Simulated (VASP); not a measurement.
## TiB: single point with PBEsol

TiB:

```
CELL_PARAMETERS angstrom
0.00000 2.10100 2.10100
2.10100 0.00000 2.10100
2.10100 2.10100 0.00000
ATOMIC_POSITIONS crystal
Ti 0.75000 0.75000 0.75000
B 0.03366 0.00000 0.00000
```

This cell differs from its parent crystal: all B atoms moved -0.100 Å, as atom 2 towards its neighbour atom 2 (B) at 2.971 Å.

```
Program                : VASP 6.6.1
Task                   : single point
Functional             : PBEsol
Potentials or basis    : VASP PAW PBE potentials, release 64 (Ti_sv, B)
Cutoff                 : 500 eV
k mesh                 : 20 × 20 × 20
Occupations            : gaussian, width 0.15 eV
Spin                   : no spin polarisation
Dipole correction      : no
Further INCAR settings : ALGO = Normal; EDIFF = 1e-06; NBANDS = 14
```

| Item | Value |
| --- | --- |
| Pressure | 112.7 GPa |
| Largest force | 2.164 eV/Å |
| Band gap on the k mesh | zero (an odd number of electrons rules out a gap without spin polarisation) |

Forces on the atoms (eV/Å):
```
Ti  -0.414  1.502  1.502
B    0.414 -1.502 -1.502
```

Stress tensor (GPa, compression positive):
```
114.65 -19.54 -19.54
-19.54 111.67   1.05
-19.54   1.05 111.67
```

Levels at points of the mesh, in eV from the Fermi level:
| k point | band 6 | band 7 | band 8 | band 9 | band 10 | band 11 |
| --- | --- | --- | --- | --- | --- | --- |
| (0.00, 0.00, 0.00) | -2.09 | -1.99 | -1.73 | 3.22 | 3.23 | 11.33 |
| (0.50, 0.00, 0.00) | -2.31 | -1.12 | -0.81 | 4.02 | 4.23 | 5.29 |
| (0.00, 0.50, 0.00) | -2.52 | -1.50 | -0.99 | 3.89 | 4.33 | 5.97 |
| (0.50, 0.50, 0.50) | -2.67 | -1.69 | -1.40 | 4.04 | 4.29 | 6.49 |
| (0.50, 0.50, 0.00) | -4.17 | 0.95 | 1.72 | 2.14 | 4.68 | 5.82 |
| (0.00, 0.50, 0.50) | -4.24 | 0.97 | 1.94 | 1.95 | 4.68 | 6.05 |

It took 12 min on 1 thread of Oxide Virtual Turin-like Processor, on a shared host, peak memory 0.59 GiB.

Caveat: the cell differs from its parent crystal (all B atoms moved -0.100 Å, as atom 2 towards its neighbour atom 2 (B) at 2.971 Å); the cell stands under pressure; the PAW data sets were made with another functional, which shifts forces and pressure a little; an odd number of electrons without spin polarisation forces a metal; a magnetic or distorted state may lie lower.
